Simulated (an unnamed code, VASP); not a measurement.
**MgRu2O4: VASP beside the unnamed code**

The input POSCAR:

```
MgRu2O4
1.0
    0.0000000000      4.3238493500      4.3238493500
    4.3238493500      0.0000000000      4.3238493500
    4.3238493500      4.3238493500      0.0000000000
Ru O Mg
4 8 2
Direct
    0.6250000000      0.6250000000      0.6250000000
    0.1250000000      0.6250000000      0.6250000000
    0.6250000000      0.6250000000      0.1250000000
    0.6250000000      0.1250000000      0.6250000000
    0.3800000000      0.3800000000      0.3800000000
    0.3900000000      0.8700000000      0.8700000000
    0.3800000000      0.3800000000      0.8600000000
    0.8700000000      0.3900000000      0.8700000000
    0.8600000000      0.3800000000      0.3800000000
    0.8700000000      0.8700000000      0.8700000000
    0.3800000000      0.8600000000      0.3800000000
    0.8700000000      0.8700000000      0.3900000000
    0.0000000000      0.0000000000      0.0000000000
    0.2500000000      0.2500000000      0.2500000000
```

File INCAR.step1:

```
SYSTEM = MgRu2O4
PREC = Accurate
ENCUT = 520
ISMEAR = 0
SIGMA = 0.088
LREAL = .False.
LASPH = .True.
NELM = 100
NBANDS = 67
GGA = PE
ALGO = Normal
EDIFF = 1E-4
LWAVE = .True.
LCHARG = .False.
```

INCAR.step2

```
SYSTEM = MgRu2O4
PREC = Accurate
ENCUT = 520
EDIFF = 1E-6
ISMEAR = 0
SIGMA = 0.088
LREAL = .False.
LASPH = .True.
NELM = 100
ALGO = Normal
ISIF = 2
LWAVE = .False.
LCHARG = .False.
METAGGA = R2SCAN
LMIXTAU = .True.
NBANDS = 67
ISTART = 1
```

File KPOINTS:

```
regular mesh
0
Gamma
  7 7 7
  0 0 0
```

Input for the unnamed code:

```yaml
crystal:
  lattice:
    - [0.0, 4.32384935, 4.32384935]
    - [4.32384935, 0.0, 4.32384935]
    - [4.32384935, 4.32384935, 0.0]
  atoms:
    - { symbol: Ru, position: [0.625, 0.625, 0.625] }
    - { symbol: Ru, position: [0.125, 0.625, 0.625] }
    - { symbol: Ru, position: [0.625, 0.625, 0.125] }
    - { symbol: Ru, position: [0.625, 0.125, 0.625] }
    - { symbol: O, position: [0.38, 0.38, 0.38] }
    - { symbol: O, position: [0.39, 0.87, 0.87] }
    - { symbol: O, position: [0.38, 0.38, 0.86] }
    - { symbol: O, position: [0.87, 0.39, 0.87] }
    - { symbol: O, position: [0.86, 0.38, 0.38] }
    - { symbol: O, position: [0.87, 0.87, 0.87] }
    - { symbol: O, position: [0.38, 0.86, 0.38] }
    - { symbol: O, position: [0.87, 0.87, 0.39] }
    - { symbol: Mg, position: [0.0, 0.0, 0.0] }
    - { symbol: Mg, position: [0.25, 0.25, 0.25] }
  symmetry: { tolerance: 0.0003 }
kpoints:
  mp_grid: { grid: [7, 7, 7], shift: [0, 0, 0] }
  band_path:
    path:
      - [0.0, 0.0, 0.0]
      - [0.5, 0.0, 0.5]
      - [0.625, 0.25, 0.625]
      - [0.375, 0.375, 0.75]
      - [0.0, 0.0, 0.0]
      - [0.5, 0.5, 0.5]
      - [0.5, 0.25, 0.75]
      - [0.5, 0.0, 0.5]
    npoints: 8
magnetization:
  spin_polarized: false
scf:
  occupations: { method: gaussian, width: 0.088 }
  lower_state_search: "off"
  max_iter: 200
hamiltonian:
  pseudopotentials: { kind: paw }
  xc: r2scan
basis:
  ecutwfc: 500
  fft_grid_basis: typed
output:
  forces: true
  stress: true
  eigenvalues: true
  bader: true
  populations: true
  elf: true
  write_potential: true
  volumetric_format: npy
  dos:
    e_range: [-12, 8]
    de: 0.05
    projected: { site_lists: { Mg: [Mg], O: [O], Ru: [Ru] } }
checkpoint:
  read: saved_state
```

Alike in both runs: task single point; functional r2SCAN; k mesh 7 × 7 × 7; occupations gaussian, width 0.088 eV; no spin polarisation.

|  | VASP | unnamed code |
| --- | --- | --- |
| version | VASP 6.6.1 | unnamed code |
| potentials or method | VASP PAW PBE potentials, release 64 (Ru_pv, O, Mg), cutoff 520 eV | PAW plane waves |
| valence electrons in the cell | 108 | 132 |

The unnamed code gave:

* pressure (GPa): -11.0
* rms of the force components (eV/Å): 0.428

Q: Which values does VASP return?

A: Pressure (GPa): -10.5; rms of the force components (eV/Å): 0.386.

VASP's potentials were made for PBE, not for r2SCAN. Atom by atom the forces differ by 0.042 eV/Å (rms over components). VASP's potentials hold 108 valence electrons a cell and the unnamed code's 132, so a difference there can come from the potentials and not from the codes.
